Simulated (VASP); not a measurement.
A run of VASP 6.6.1 is set up as follows.

INCAR

```
SYSTEM = WSe2
PREC = Accurate ; ENCUT = 400
EDIFF = 1E-6 ; ISMEAR = 0
SIGMA = 0.04 ; LREAL = .FALSE.
LASPH = .TRUE. ; NELM = 120
ALGO = Normal ; ISIF = 2
LWAVE = .FALSE. ; LCHARG = .FALSE.
LDIPOL = .TRUE. ; IDIPOL = 3
DIPOL = 0.5 0.5 0.672 ; GGA = PS
IVDW = 12 ; NBANDS = 20
GGA_COMPAT = .FALSE. ; NELMDL = -8
```

The input KPOINTS:

```
Automatic mesh
0
G
  12 12 1
  0 0 0
```

POSCAR

```
WSe2
1.0
    3.2404416009      0.0000000000      0.0000000000
   -1.6202208004      2.8063047459      0.0000000000
    0.0000000000      0.0000000000     27.6554155928
Se W
2 1
Direct
    0.6666666667      0.3333333333      0.6101176166
    0.6666666667      0.3333333333      0.7325412560
    0.0000000000      1.0000000000      0.6719079472
```

Potentials or basis: VASP PAW PBE potentials, release 64 (Se, W_sv).

The run is started by

```sh
$ cat potpaw_PBE.64/Se/POTCAR potpaw_PBE.64/W_sv/POTCAR > POTCAR
$ mpirun -np 1 vasp_std > vasp.out
```

Q: Estimate the dispersion energy per atom.

A: -0.291 eV.

Q: Estimate the band gap on the k mesh.

A: 1.60 eV (least direct gap 1.84 eV).

Q: What does it give for the largest force?

A: 0.477 eV/Å.

Forces in eV/Å, atoms in the order of the input:
```
Se   0.000  0.000  0.389
Se   0.000  0.000  0.088
W    0.000  0.000 -0.477
```

Caveat: the PAW data sets were made with another functional, which shifts forces and pressure a little; spin-orbit coupling is left out, which moves the levels of the heavy elements.

Time and hardware: the PBEsol+D3(BJ) single point behind this (3 atoms in its input) took 1.9 min on one MPI rank of Intel Xeon (Emerald Rapids). The host was shared with other jobs.
